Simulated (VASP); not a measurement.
# LuO9N3 in VASP: single point with PBE

Aim: the single point of LuO9N3 with PBE.

Program: VASP 6.6.1. These are calculated values, not measurements. Logs are shortened: lines on timing, memory, paths and dates and some standing lists are left out, and cuts for length are marked.

## Step 1: The cell of the first run

The cell holds a molecule in a box, 13 atoms: a = 14.830 Å, b = 15.730 Å, c = 11.100 Å, α = 90.00°, β = 90.00°, γ = 90.00°.

## Step 2: Single point, PBE

Contents of INCAR:

```
SYSTEM = LuN3O9
PREC = Accurate
ENCUT = 520
EDIFF = 1E-6
ISMEAR = 0
SIGMA = 0.01
LREAL = .False.
LASPH = .True.
NELM = 80
ALGO = Normal
ISIF = 2
LWAVE = .False.
LCHARG = .False.
GGA = PE
NBANDS = 59
```

Contents of KPOINTS:

```
regular mesh
0
Gamma
  1 1 1
  0 0 0
```

Contents of POSCAR:

```
LuN3O9
1.0
   14.8300000000      0.0000000000      0.0000000000
    0.0000000000     15.7300000000      0.0000000000
    0.0000000000      0.0000000000     11.1000000000
Lu O N
1 9 3
Direct
    0.4343938000      0.4999173600      0.5002234200
    0.5682636500      0.5154310200      0.5950414400
    0.5682636500      0.4844030500      0.4054054100
    0.6963007400      0.4999160800      0.5002234200
    0.3532083600      0.6014621700      0.5950414400
    0.3817100500      0.6169764800      0.4054054100
    0.3034410000      0.7137584200      0.5002234200
    0.3817087000      0.3828588700      0.5950414400
    0.3532070100      0.3983731700      0.4054054100
    0.3034389800      0.2860775600      0.5002234200
    0.6163014200      0.4999167200      0.5002234200
    0.3434403200      0.6484412000      0.5002234200
    0.3434389800      0.3513947900      0.5002234200
```

Potentials or basis: VASP PAW PBE potentials, release 64 (Lu, O, N).

On the command line:

```
cat potpaw_PBE.64/Lu/POTCAR potpaw_PBE.64/O/POTCAR potpaw_PBE.64/N/POTCAR > POTCAR
mpirun -np 1 vasp_gam > vasp.out
```

OUTCAR:

```text
SYSTEM = LuN3O9
   PREC = Accurate
   ENCUT = 520
   EDIFF = 1E-6
   ISMEAR = 0
   LREAL = .False.
   LASPH = .True.
   NELM = 80
   ISIF = 2
   GGA = PE

 ion  position               nearest neighbor table
   1  0.434  0.500  0.500-   2 2.26   3 2.26   5 2.26   9 2.26   8 2.26   6 2.26  11 2.70  13 2.70
                            12 2.70
   2  0.568  0.515  0.595-  11 1.29   1 2.26
   3  0.568  0.484  0.405-  11 1.29   1 2.26
   4  0.696  0.500  0.500-  11 1.19
   5  0.353  0.601  0.595-  12 1.29   1 2.26
   6  0.382  0.617  0.405-  12 1.29   1 2.26
   7  0.303  0.714  0.500-  12 1.19
   8  0.382  0.383  0.595-  13 1.29   1 2.26
   9  0.353  0.398  0.405-  13 1.29   1 2.26
  10  0.303  0.286  0.500-  13 1.19
  11  0.616  0.500  0.500-   4 1.19   3 1.29   2 1.29   1 2.70
  12  0.343  0.648  0.500-   7 1.19   6 1.29   5 1.29   1 2.70
  13  0.343  0.351  0.500-  10 1.19   8 1.29   9 1.29   1 2.70

  LATTYP: Found a simple orthorhombic cell.
 ALAT       =    11.1000000000
 B/A-ratio  =     1.3360360360
 C/A-ratio  =     1.4171171171

  Lattice vectors:

 A1 = (   0.0000000000,   0.0000000000,  11.1000000000)
 A2 = (  14.8300000000,   0.0000000000,   0.0000000000)
 A3 = (   0.0000000000,  15.7300000000,   0.0000000000)

Analysis of symmetry for initial positions (statically):
=====================================================================
 Subroutine PRICEL returns:
 Original cell was already a primitive cell.

 Routine SETGRP: Setting up the symmetry group for a
 simple orthorhombic supercell.

 Subroutine GETGRP returns: Found  2 space group operations
 (whereof  1 operations were pure point group operations)
 out of a pool of  8 trial point group operations.

The static configuration has the point symmetry C_1 .
 The point group associated with its full space group is C_2 .

Analysis of symmetry for dynamics (positions and initial velocities):
=====================================================================
 Subroutine PRICEL returns:
 Original cell was already a primitive cell.

 Routine SETGRP: Setting up the symmetry group for a
 simple orthorhombic supercell.

 Subroutine GETGRP returns: Found  2 space group operations
 (whereof  1 operations were pure point group operations)
 out of a pool of  8 trial point group operations.

The dynamic configuration has the point symmetry C_1 .
 The point group associated with its full space group is C_2 .

 Subroutine INISYM returns: Found  2 space group operations
 (whereof  1 operations are pure point group operations),
 and found     1 'primitive' translations

----------------------------------------------------------------------------------------

                                     Primitive cell

  volume of cell :    2589.3625

  direct lattice vectors                    reciprocal lattice vectors
    14.830000000  0.000000000  0.000000000     0.067430883  0.000000000  0.000000000
     0.000000000 15.730000000  0.000000000     0.000000000  0.063572791  0.000000000
     0.000000000  0.000000000 11.100000000     0.000000000  0.000000000  0.090090090

  length of vectors
    14.830000000 15.730000000 11.100000000     0.067430883  0.063572791  0.090090090

  position of ions in fractional coordinates (direct lattice)
     0.434393800  0.499917360  0.500223420
     0.568263650  0.515431020  0.595041440
     0.568263650  0.484403050  0.405405410
     0.696300740  0.499916080  0.500223420
     0.353208360  0.601462170  0.595041440
     0.381710050  0.616976480  0.405405410
     0.303441000  0.713758420  0.500223420
     0.381708700  0.382858870  0.595041440
     0.353207010  0.398373170  0.405405410
     0.303438980  0.286077560  0.500223420
     0.616301420  0.499916720  0.500223420
     0.343440320  0.648441200  0.500223420
     0.343438980  0.351394790  0.500223420

  ion indices of the primitive-cell ions
   primitive index   ion index
                 1           1
                 2           2
                 3           3
                 4           4
                 5           5
                 6           6
                 7           7
                 8           8
                 9           9
                10          10
                11          11
                12          12
                13          13

----------------------------------------------------------------------------------------

 KPOINTS: regular mesh

Automatic generation of k-mesh.
 Grid dimensions read from file:
 generate k-points for:    1    1    1

 Generating k-lattice:

  Cartesian coordinates                     Fractional coordinates (reciprocal lattice)
     0.067430883  0.000000000  0.000000000     1.000000000  0.000000000  0.000000000
     0.000000000  0.063572791  0.000000000     0.000000000  1.000000000  0.000000000
     0.000000000  0.000000000  0.090090090     0.000000000  0.000000000  1.000000000

  Length of vectors
     0.067430883  0.063572791  0.090090090

  Shift w.r.t. Gamma in fractional coordinates (k-lattice)
     0.000000000  0.000000000  0.000000000

 Subroutine IBZKPT returns following result:
 ===========================================

 Found      1 irreducible k-points:

 Following reciprocal coordinates:
            Coordinates               Weight
  0.000000  0.000000  0.000000      1.000000
   k-points           NKPTS =      1   k-points in BZ     NKDIM =      1   number of bands    NBANDS=     59
   number of dos      NEDOS =    301   number of ions     NIONS =     13
   total plane-waves  NPLWV = ******
   dimension x,y,z NGX =   112 NGY =  120 NGZ =   84
   dimension x,y,z NGXF=   224 NGYF=  240 NGZF=  168
   ions per type =               1   9   3
   NGX,Y,Z   is equivalent  to a cutoff of  12.56, 12.68, 12.58 a.u.
   NGXF,Y,Z  is equivalent  to a cutoff of  25.11, 25.36, 25.16 a.u.
 SYSTEM =  LuN3O9
   PREC   = accura    normal or accurate (medium, high low for compatibility)
   ISTART =      0    job   : 0-new  1-cont  2-samecut
   ICHARG =      2    charge: 1-file 2-atom 10-const
   ISPIN  =      1    spin polarized calculation?
   LNONCOLLINEAR =      F non collinear calculations
   LSORBIT =      F    spin-orbit coupling
   LASPH  =      T    aspherical Exc in radial PAW
   ENCUT  =  520.0 eV  38.22 Ry    6.18 a.u.  27.57 29.25 20.64*2*pi/ulx,y,z
   NELM   =     80;   NELMIN=  2; NELMDL= -5     # of ELM steps
   EDIFF  = 0.1E-05   stopping-criterion for ELM
   LREAL  =      F    real-space projection
   EDIFFG = 0.1E-04   stopping-criterion for IOM
   NSW    =      0    number of steps for IOM
   IBRION =     -1    ionic relax: 0-MD 1-quasi-New 2-CG
   NFREE  =      0    steps in history (QN), initial steepest desc. (CG)
   ISIF   =      2    stress and relaxation
   ISYM   =      2    0-nonsym 1-usesym 2-fastsym
   POTIM  = 0.5000    time-step for ionic-motion
   TEBEG  =    0.0;   TEEND  =   0.0 temperature during run
   PSTRESS=    0.0 pullay stress
   NELECT =      94.0000    total number of electrons
   NUPDOWN=      -1.0000    fix difference up-down
   EMIN   =  10.00;   EMAX   =-10.00  energy-range for DOS
   EFERMI =   0.00;   METHOD = LEGACY
   ISMEAR =     0;   SIGMA  =   0.01  broadening in eV -4-tet -1-fermi 0-gaus
   EFERMI_NEDOS =   21; number of points for ismear=-14 and -15
   IALGO  =     38    algorithm
   IMIX   =      4    mixing-type and parameters
     AMIX     =   0.40;   BMIX     =  1.00
     AMIX_MAG =   1.60;   BMIX_MAG =  1.00
  volume/ion in A,a.u.               =     199.18      1344.14
  Fermi-wavevector in a.u.,A,eV,Ry     =   0.542067  1.024359  3.997894  0.293837
  Thomas-Fermi vector in A             =   1.569931
   LORBIT       =      0    0 simple, 1 ext, 2 COOP (PROOUT), +10 PAW based schemes
   GGA     = PE    functional components
   LHFCALC =     F    Hartree Fock is set to
   AEXX    =    0.0000 exact exchange contribution
   IVDW    =     0    specifies the selected vdW correction
   LEPSILON=     F    determine dielectric tensor
   LRPA    =     F    only Hartree local field effects (RPA)
 non-spin polarized calculation
 Gauss-broadening in eV      SIGMA  =   0.01
  energy-cutoff  :      520.00
  volume of cell :     2589.36
 maximum number of plane-waves:     34869
 NGX is ok and might be reduce to   112
   NGX = 55   NGY = 59   NGZ = 41

 number of electron      93.9999970 magnetization

 Free energy of the ion-electron system (eV)
  ---------------------------------------------------
  ext. energy  EPLUGINS =         0.00000000
  ---------------------------------------------------
  free energy    TOTEN  =       -85.04430199 eV

  energy without entropy =      -85.04430199  energy(sigma->0) =      -85.04430199

 E-fermi :  -7.1147     XC(G=0):  -0.9935

 val. band max:       -7.3073397584   @ k =   0.0000   0.0000   0.0000
 cond. band min:      -3.5228303234   @ k =   0.0000   0.0000   0.0000
 fundamental gap:      3.7845094350
 Fermi energy:        -7.1147468221

 k-point     1 :       0.0000    0.0000    0.0000
  band No.  band energies     occupation
      1     -61.4944      2.00000
      2     -33.3303      2.00000
      3     -33.3239      2.00000
      4     -33.0026      2.00000
      5     -32.3339      2.00000
      6     -32.0366      2.00000
[... 51 lines left out ...]
     58       0.5024      0.00000
     59       0.6597      0.00000

------------------------ aborting loop because EDIFF is reached ----------------------------------------

  FORCE on cell =-STRESS in cart. coord.  units (eV):
  Direction    XX          YY          ZZ          XY          YZ          ZX
  --------------------------------------------------------------------------------------
  -------------------------------------------------------------------------------------
  Total        4.4630601      4.4502204      5.7804286      0.0000000     -0.0003968      0.0000000
  in kB        2.7615344      2.7535898      3.5766609      0.0000000     -0.0002455      0.0000000
  external PRESSURE =       3.0305951 kB  Pullay stress =       0.0000000 kB

 VOLUME and BASIS-vectors are now :
 -----------------------------------------------------------------------------
  energy-cutoff  :      520.00
  volume of cell :     2589.36
      direct lattice vectors                 reciprocal lattice vectors
    14.830000000  0.000000000  0.000000000     0.067430883  0.000000000  0.000000000
     0.000000000 15.730000000  0.000000000     0.000000000  0.063572791  0.000000000
     0.000000000  0.000000000 11.100000000     0.000000000  0.000000000  0.090090090

 POSITION                                       TOTAL-FORCE (eV/Angst)
 -----------------------------------------------------------------------------------
      6.44206      7.86370      5.55248        -0.011496      0.000000      0.000000
      8.42735      8.10773      6.60496        -0.496194      0.215774      0.966952
      8.42735      7.61966      4.50000        -0.496194     -0.215774     -0.966952
     10.32614      7.86368      5.55248         1.908533      0.000000      0.000000
      5.23808      9.46100      6.60496         0.066234     -0.545319      0.968605
      5.66076      9.70504      4.50000         0.441125     -0.329152     -0.969709
      4.50003     11.22742      5.55248        -0.949560      1.645429     -0.000141
      5.66074      6.02237      6.60496         0.441125      0.329152      0.969709
      5.23806      6.26641      4.50000         0.066234      0.545319     -0.968605
      4.50000      4.50000      5.55248        -0.949560     -1.645429      0.000141
      9.13975      7.86369      5.55248        -0.860672      0.000000      0.000000
      5.09322     10.19998      5.55248         0.420212     -0.730826      0.001217
      5.09320      5.52744      5.55248         0.420212      0.730826     -0.001217
 -----------------------------------------------------------------------------------
    total drift:                                0.001788     -0.022204     -0.013885

  FREE ENERGIE OF THE ION-ELECTRON SYSTEM (eV)
  ---------------------------------------------------
  free  energy   TOTEN  =       -85.0443019873 eV

  energy  without entropy=      -85.0443019873  energy(sigma->0) =      -85.04430199
```

Wall time 14 min (1 thread of AMD EPYC 7R13, shared host); peak memory 1.7 GiB.

What came out:

```yaml
Free_energy: -85.0443 eV
Largest_force: 1.909 eV/Å
Gap_between_the_frontier_levels: 3.78 eV
```

Forces in eV/Å, atoms in the order of the input:
```
Lu  -0.011  0.000  0.000
O   -0.496  0.216  0.967
O   -0.496 -0.216 -0.967
O    1.909  0.000  0.000
O    0.066 -0.545  0.969
O    0.441 -0.329 -0.970
O   -0.950  1.645  0.000
O    0.441  0.329  0.970
O    0.066  0.545 -0.969
O   -0.950 -1.645  0.000
N   -0.861  0.000  0.000
N    0.420 -0.731  0.001
N    0.420  0.731 -0.001
```

Caveat: the standard files for N, O and F lose accuracy on very short bonds; spin-orbit coupling is left out, which moves the levels of the heavy elements.
